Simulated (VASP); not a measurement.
# Mn in VASP: further runs

The runs below take Mn through single point, with revPBE.

All numbers are computed with VASP 6.6.1; they aren't measurements. Logs are shortened: lines on timing, memory, paths and dates and some standing lists are left out, and cuts for length are marked.

**1. The cell of the first run**

The typed cell holds 2 atoms: a = 2.392 Å, b = 2.392 Å, c = 3.865 Å, α = 90.00°, β = 90.00°, γ = 119.99°.

This isn't the form of Mn at room conditions, which is a 58-atom cubic cell.

**2. Single point, revPBE (9.57 Å³/atom)**

File INCAR:

```
ALGO     = Normal         # electronic algorithm
EDIFF    = 1E-7           # SCF threshold, eV
ENCUT    = 520            # plane-wave cutoff, eV
GGA      = RE             # functional
ISIF     = 2              # what is computed and relaxed
ISMEAR   = -1             # smearing method
LASPH    = T              # aspherical terms in the spheres
LCHARG   = F              # write CHGCAR
LREAL    = F              # projectors in reciprocal space
LWAVE    = F              # write WAVECAR
NBANDS   = 20             # bands
NELM     = 80             # most SCF steps
PREC     = Accurate       # precision mode
SIGMA    = 0.1            # smearing width, eV
```

File KPOINTS:

```
k-points
0
Gamma
  16 16 9
```

File POSCAR:

```
Mn
1.0
   -1.3213579542      1.6075342597      1.1786262675
    1.6075342597     -1.3213579542      1.1786262675
    2.6935794958      2.6935794958     -0.6544938399
Mn
2
Direct
    0.0416895037      0.9583104963      0.0000000000
    0.7083104963      0.2916895037      0.5000000000
```

Potentials or basis: VASP PAW PBE potentials, release 64 (Mn_pv).

Started as:

```
$ cat potpaw_PBE.64/Mn_pv/POTCAR > POTCAR
$ mpirun -np 1 vasp_std > vasp.out
```

OUTCAR:

```text
EDIFF = 1E-7
   ENCUT = 520
   GGA = RE
   ISIF = 2
   ISMEAR = -1
   LASPH = T
   LREAL = F
   NELM = 80
   PREC = Accurate

 ion  position               nearest neighbor table
   1  0.042  0.958  0.000-   2 2.38   2 2.38   2 2.38   2 2.38   2 2.38   2 2.38
   2  0.708  0.292  0.500-   1 2.38   1 2.38   1 2.38   1 2.38   1 2.38   1 2.38

  LATTYP: Found a base centered monoclinic cell.
 ALAT       =     2.3917427264
 B/A-ratio  =     1.7318246841
 C/A-ratio  =     1.6160239825
 COS(beta)  =    -0.0001222374

  Lattice vectors:

 A1 = (  -1.3213579542,   1.6075342597,   1.1786262675)
 A2 = (   1.6075342597,  -1.3213579542,   1.1786262675)
 A3 = (   2.6935794958,   2.6935794958,  -0.6544938399)

Analysis of symmetry for initial positions (statically):
=====================================================================
 Subroutine PRICEL returns:
 Original cell was already a primitive cell.

 Routine SETGRP: Setting up the symmetry group for a
 base centered monoclinic supercell.

 Subroutine GETGRP returns: Found  4 space group operations
 (whereof  2 operations were pure point group operations)
 out of a pool of  4 trial point group operations.

The static configuration has the point symmetry C_2 .
 The point group associated with its full space group is C_2h.

Analysis of symmetry for dynamics (positions and initial velocities):
=====================================================================
 Subroutine PRICEL returns:
 Original cell was already a primitive cell.

 Routine SETGRP: Setting up the symmetry group for a
 base centered monoclinic supercell.

 Subroutine GETGRP returns: Found  4 space group operations
 (whereof  2 operations were pure point group operations)
 out of a pool of  4 trial point group operations.

The dynamic configuration has the point symmetry C_2 .
 The point group associated with its full space group is C_2h.

 Subroutine INISYM returns: Found  4 space group operations
 (whereof  2 operations are pure point group operations),
 and found     1 'primitive' translations

----------------------------------------------------------------------------------------

                                     Primitive cell

  volume of cell :      19.1454

  direct lattice vectors                    reciprocal lattice vectors
    -1.321357954  1.607534260  1.178626268    -0.120650357  0.220775659  0.412067225
     1.607534260 -1.321357954  1.178626268     0.220775659 -0.120650357  0.412067225
     2.693579496  2.693579496 -0.654493840     0.180307749  0.180307749 -0.043779616

  length of vectors
     2.391508544  2.391508544  3.865113606     0.482802028  0.482802028  0.258724609

  position of ions in fractional coordinates (direct lattice)
     0.041689504  0.958310496  1.000000000
     0.708310496  0.291689504  0.500000000

  ion indices of the primitive-cell ions
   primitive index   ion index
                 1           1
                 2           2

----------------------------------------------------------------------------------------

 KPOINTS: k-points

Automatic generation of k-mesh.
 Grid dimensions read from file:
 generate k-points for:   16   16    9

 Generating k-lattice:

  Cartesian coordinates                     Fractional coordinates (reciprocal lattice)
    -0.007540647  0.013798479  0.025754202     0.062500000 -0.000000000  0.000000000
     0.013798479 -0.007540647  0.025754202    -0.000000000  0.062500000  0.000000000
     0.020034194  0.020034194 -0.004864402     0.000000000  0.000000000  0.111111111

  Length of vectors
     0.030175127  0.030175127  0.028747179

  Shift w.r.t. Gamma in fractional coordinates (k-lattice)
     0.000000000  0.000000000  0.000000000

 Subroutine IBZKPT returns following result:
 ===========================================

 Found    617 irreducible k-points:

 Following reciprocal coordinates:
            Coordinates               Weight
  0.000000  0.000000  0.000000      1.000000
  0.062500 -0.000000 -0.000000      4.000000
  0.125000 -0.000000 -0.000000      4.000000
  0.187500 -0.000000 -0.000000      4.000000
  0.250000 -0.000000 -0.000000      4.000000
  0.312500 -0.000000  0.000000      4.000000
[... 16 lines left out ...]
 -0.125000  0.062500  0.000000      4.000000
 -0.062500  0.062500  0.000000      2.000000
 [... further k-points ...]
   k-points           NKPTS =    617   k-points in BZ     NKDIM =    617   number of bands    NBANDS=     20
   number of dos      NEDOS =    301   number of ions     NIONS =      2
   total plane-waves  NPLWV =   9720
   dimension x,y,z NGX =    18 NGY =   18 NGZ =   30
   dimension x,y,z NGXF=    36 NGYF=   36 NGZF=   60
   ions per type =               2
   NGX,Y,Z   is equivalent  to a cutoff of  12.51, 12.51, 12.90 a.u.
   NGXF,Y,Z  is equivalent  to a cutoff of  25.03, 25.03, 25.81 a.u.
 SYSTEM =  unknown system
   PREC   = accura    normal or accurate (medium, high low for compatibility)
   ISTART =      0    job   : 0-new  1-cont  2-samecut
   ICHARG =      2    charge: 1-file 2-atom 10-const
   ISPIN  =      1    spin polarized calculation?
   LNONCOLLINEAR =      F non collinear calculations
   LSORBIT =      F    spin-orbit coupling
   LASPH  =      T    aspherical Exc in radial PAW
   ENCUT  =  520.0 eV  38.22 Ry    6.18 a.u.   4.45  4.45  7.19*2*pi/ulx,y,z
   NELM   =     80;   NELMIN=  2; NELMDL= -5     # of ELM steps
   EDIFF  = 0.1E-06   stopping-criterion for ELM
   LREAL  =      F    real-space projection
   EDIFFG = 0.1E-05   stopping-criterion for IOM
   NSW    =      0    number of steps for IOM
   IBRION =     -1    ionic relax: 0-MD 1-quasi-New 2-CG
   NFREE  =      0    steps in history (QN), initial steepest desc. (CG)
   ISIF   =      2    stress and relaxation
   ISYM   =      2    0-nonsym 1-usesym 2-fastsym
   POTIM  = 0.5000    time-step for ionic-motion
   TEBEG  =    0.0;   TEEND  =   0.0 temperature during run
   PSTRESS=    0.0 pullay stress
   NELECT =      26.0000    total number of electrons
   NUPDOWN=      -1.0000    fix difference up-down
   EMIN   =  10.00;   EMAX   =-10.00  energy-range for DOS
   EFERMI =   0.00;   METHOD = LEGACY
   ISMEAR =    -1;   SIGMA  =   0.10  broadening in eV -4-tet -1-fermi 0-gaus
   EFERMI_NEDOS =   21; number of points for ismear=-14 and -15
   IALGO  =     38    algorithm
   IMIX   =      4    mixing-type and parameters
     AMIX     =   0.40;   BMIX     =  1.00
     AMIX_MAG =   1.60;   BMIX_MAG =  1.00
  volume/ion in A,a.u.               =       9.57        64.60
  Fermi-wavevector in a.u.,A,eV,Ry     =   1.812916  3.425914 44.717762  3.286663
  Thomas-Fermi vector in A             =   2.871063
   LORBIT       =      0    0 simple, 1 ext, 2 COOP (PROOUT), +10 PAW based schemes
   GGA     = RE    functional components
   LHFCALC =     F    Hartree Fock is set to
   AEXX    =    0.0000 exact exchange contribution
   IVDW    =     0    specifies the selected vdW correction
   LEPSILON=     F    determine dielectric tensor
   LRPA    =     F    only Hartree local field effects (RPA)
 non-spin polarized calculation
  energy-cutoff  :      520.00
  volume of cell :       19.15
 maximum number of plane-waves:       543
 NGX is ok and might be reduce to    18
   NGX =  9   NGY =  9   NGZ = 15

 number of electron      25.9999992 magnetization

 Free energy of the ion-electron system (eV)
  ---------------------------------------------------
  ext. energy  EPLUGINS =         0.00000000
  ---------------------------------------------------
  free energy    TOTEN  =       -16.74045437 eV

  energy without entropy =      -16.66010300  energy(sigma->0) =      -16.70027868

 E-fermi :  12.1783     XC(G=0): -14.6453

 val. band max:       12.1751511620   @ k =   0.5000   0.4375   0.3333
 cond. band min:      12.1792895582   @ k =  -0.1875   0.2500   0.3333
 fundamental gap:      0.0041383962
 Fermi energy:        12.1782616137

 k-point     1 :       0.0000    0.0000    0.0000
  band No.  band energies     occupation
      1     -36.3693      2.00000
      2     -35.4147      2.00000
      3     -35.4144      2.00000
      4     -35.2666      2.00000
      5     -35.2665      2.00000
      6     -35.2462      2.00000
[... 12 lines left out ...]
     19      22.8995      0.00000
     20      33.6894      0.00000

 k-point     2 :       0.0625   -0.0000   -0.0000
  band No.  band energies     occupation
      1     -36.3550      2.00000
      2     -35.4458      2.00000
      3     -35.4245      2.00000
      4     -35.2990      2.00000
      5     -35.2709      2.00000
      6     -35.2514      2.00000
[... 12 lines left out ...]
     19      22.8933      0.00000
     20      33.5508      0.00000

 k-point     3 :       0.1250   -0.0000   -0.0000
  band No.  band energies     occupation
      1     -36.3136      2.00000
      2     -35.5348      2.00000
      3     -35.4524      2.00000
      4     -35.3902      2.00000
      5     -35.2837      2.00000
      6     -35.2673      2.00000
[... 12 lines left out ...]
     19      22.8797      0.00000
     20      32.6762      0.00000

 k-point     4 :       0.1875   -0.0000   -0.0000
  band No.  band energies     occupation
      1     -36.2484      2.00000
      2     -35.6687      2.00000
      3     -35.5234      2.00000
      4     -35.4929      2.00000
      5     -35.3041      2.00000
      6     -35.2941      2.00000
[... 12 lines left out ...]
     19      22.8691      0.00000
     20      30.6579      0.00000

 k-point     5 :       0.2500   -0.0000   -0.0000
  band No.  band energies     occupation
      1     -36.1650      2.00000
      2     -35.8278      2.00000
      3     -35.6758      2.00000
      4     -35.5393      2.00000
      5     -35.3321      2.00000
      6     -35.3292      2.00000
[... 12 lines left out ...]
     19      22.8488      0.00000
     20      28.2666      0.00000

 k-point     6 :       0.3125   -0.0000    0.0000
  band No.  band energies     occupation
      1     -36.0712      2.00000
      2     -35.9874      2.00000
      3     -35.8238      2.00000
      4     -35.5844      2.00000
      5     -35.3804      2.00000
      6     -35.3552      2.00000
[... 12 lines left out ...]
     19      22.6341      0.00000
     20      26.1838      0.00000

 k-point     7 :       0.3750   -0.0000   -0.0000
  band No.  band energies     occupation
      1     -36.1228      2.00000
      2     -35.9775      2.00000
      3     -35.9464      2.00000
      4     -35.6219      2.00000
      5     -35.4353      2.00000
      6     -35.3778      2.00000
[... 12 lines left out ...]
     19      22.6936      0.00000
     20      25.2779      0.00000
[... 277 lines left out ...]
 k-point    20 :      -0.3125    0.0625    0.0000
  band No.  band energies     occupation
      1     -36.1105      2.00000
      2     -35.9073      2.00000
      3     -35.7697      2.00000
      4     -35.5643      2.00000
      5     -35.3593      2.00000
      6     -35.3591      2.00000
[... 12 lines left out ...]
     19      22.8465      0.00000
     20      27.1556      0.00000

 k-point    21 :      -0.2500    0.0625    0.0000
  band No.  band energies     occupation
      1     -36.1994      2.00000
      2     -35.7492      2.00000
      3     -35.6352      2.00000
      4     -35.5046      2.00000
      5     -35.3306      2.00000
      6     -35.3158      2.00000
[... 12 lines left out ...]
     19      22.8824      0.00000
     20      29.4864      0.00000

 k-point    22 :      -0.1875    0.0625    0.0000
  band No.  band energies     occupation
      1     -36.2738      2.00000
      2     -35.6064      2.00000
      3     -35.5195      2.00000
      4     -35.4342      2.00000
      5     -35.3040      2.00000
      6     -35.2833      2.00000
[... 12 lines left out ...]
     19      22.8768      0.00000
     20      31.7397      0.00000

 k-point    23 :      -0.1250    0.0625    0.0000
  band No.  band energies     occupation
      1     -36.3272      2.00000
      2     -35.5016      2.00000
      3     -35.4513      2.00000
      4     -35.3541      2.00000
      5     -35.2825      2.00000
      6     -35.2620      2.00000
[... 12 lines left out ...]
     19      22.8839      0.00000
     20      33.1095      0.00000

 k-point    24 :      -0.0625    0.0625    0.0000
  band No.  band energies     occupation
      1     -36.3550      2.00000
      2     -35.4456      2.00000
      3     -35.4247      2.00000
      4     -35.2989      2.00000
      5     -35.2710      2.00000
      6     -35.2514      2.00000
[... 12 lines left out ...]
     19      22.8933      0.00000
     20      33.5515      0.00000

 [... further k-points ...]

------------------------ aborting loop because EDIFF is reached ----------------------------------------

  FORCE on cell =-STRESS in cart. coord.  units (eV):
  Direction    XX          YY          ZZ          XY          YZ          ZX
  --------------------------------------------------------------------------------------
  -------------------------------------------------------------------------------------
  Total        5.4197561      5.4197561      5.4132889      0.0004439      0.0008095      0.0008095
  in kB      453.5500409    453.5500409    453.0088361      0.0371446      0.0677452      0.0677421
  external PRESSURE =     453.3696393 kB  Pullay stress =       0.0000000 kB

 VOLUME and BASIS-vectors are now :
 -----------------------------------------------------------------------------
  energy-cutoff  :      520.00
  volume of cell :       19.15
      direct lattice vectors                 reciprocal lattice vectors
    -1.321357954  1.607534260  1.178626268    -0.120650357  0.220775659  0.412067225
     1.607534260 -1.321357954  1.178626268     0.220775659 -0.120650357  0.412067225
     2.693579496  2.693579496 -0.654493840     0.180307749  0.180307749 -0.043779616

 POSITION                                       TOTAL-FORCE (eV/Angst)
 -----------------------------------------------------------------------------------
      1.48543     -1.19925      1.17863         0.000003     -0.000003     -0.000000
      0.87976      2.10000      0.85138        -0.000003      0.000003      0.000000
 -----------------------------------------------------------------------------------
    total drift:                                0.000000      0.000000      0.000000

  FREE ENERGIE OF THE ION-ELECTRON SYSTEM (eV)
  ---------------------------------------------------
  free  energy   TOTEN  =       -16.7404543651 eV

  energy  without entropy=      -16.6601029972  energy(sigma->0) =      -16.70027868
```

Run time: 4.9 min. Hardware: 1 thread of Intel Xeon 8259CL, shared host; peak memory 0.29 GiB.

Results:

```yaml
Free_energy: -16.7405 eV
Pressure: 45.3 GPa
Band_gap_on_the_k_mesh: zero (bands 13 and 14 overlap by 2.31 eV)
```

Levels at points of the mesh, in eV from the Fermi level:
```
           k point  band 11  band 12  band 13  band 14  band 15  band 16
(0.00, 0.00, 0.00)    -1.14    -0.57    -0.57     0.03     0.04     0.96
(0.50, 0.00, 0.00)    -1.39    -1.07    -0.47     2.13     2.32     2.38
(0.50, 0.50, 0.00)    -1.39    -1.07    -0.47     2.13     2.32     2.38
```

Caveat: the cell stands under pressure; the PAW data sets were made with another functional, which shifts forces and pressure a little; the run has no spin polarisation. Spin polarisation is off, so any magnetic state and its effect on volume and gap are missing.

(Continued in part 2 of 3.)
